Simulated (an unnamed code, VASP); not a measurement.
One calculation of Cu16H, two programs

```
CELL_PARAMETERS angstrom
5.10531 0.00000 0.00000
0.00000 5.10531 0.00000
0.00000 0.00000 21.91500
ATOMIC_POSITIONS crystal
Cu 0.25000 0.25000 0.11408
Cu 0.75000 0.25000 0.11408
Cu 0.25000 0.75000 0.11408
Cu 0.75000 0.75000 0.11408
Cu 0.00000 0.00000 0.19644
Cu 0.50000 0.00000 0.19644
Cu 0.00000 0.50000 0.19644
Cu 0.50000 0.50000 0.19644
Cu 0.24997 0.25142 0.27643
Cu 0.74998 0.24627 0.27855
Cu 0.25000 0.74857 0.27639
Cu 0.74995 0.75368 0.27848
Cu 0.00275 0.00014 0.35926
Cu 0.49713 0.99972 0.35922
Cu 0.99882 0.50028 0.35628
Cu 0.50111 0.49979 0.35628
H 0.25007 0.99639 0.40702
```

Alike in both runs: task single point; functional PBE; dispersion D3(BJ); k mesh 2 × 2 × 1; occupations methfessel-paxton of order 1, width 0.1 eV; no spin polarisation.

```csv
,VASP,unnamed code
version,VASP 6.6.1,unnamed code
potentials or method,"VASP PAW PBE potentials, release 64 (Cu, H)","scalar-relativistic, plane waves, PAW"
plane-wave cutoff (eV),520,420
valence electrons in the cell,177,305
```

|  | VASP | unnamed code | unnamed code less VASP |
| --- | --- | --- | --- |
| rms of the force components (eV/Å) | 0.131 | 0.133 | +0.0024 |

Atom by atom the forces differ by 0.010 eV/Å (rms over components). VASP's potentials hold 177 valence electrons a cell and the unnamed code's 305, so a difference there can come from the potentials and not from the codes.

The k mesh is coarse, so the values compare programs but aren't converged.

Time and hardware:

|  | VASP | unnamed code |
| --- | --- | --- |
| wall time | not given | 17 s |
| run on | 1 core | 2 threads |
| processor | virtual AMD Turin | AMD EPYC 7R13 (Zen 3) |
| GPUs | none | 1 NVIDIA H100 GPU |
| launch command | `mpirun -np 1 vasp_std > vasp.out` | not recorded |

Each run was timed once on a host shared with other jobs, which can slow it. A time includes anything else that the run computed. The unnamed code was a development build. These times show the scale of the cost.
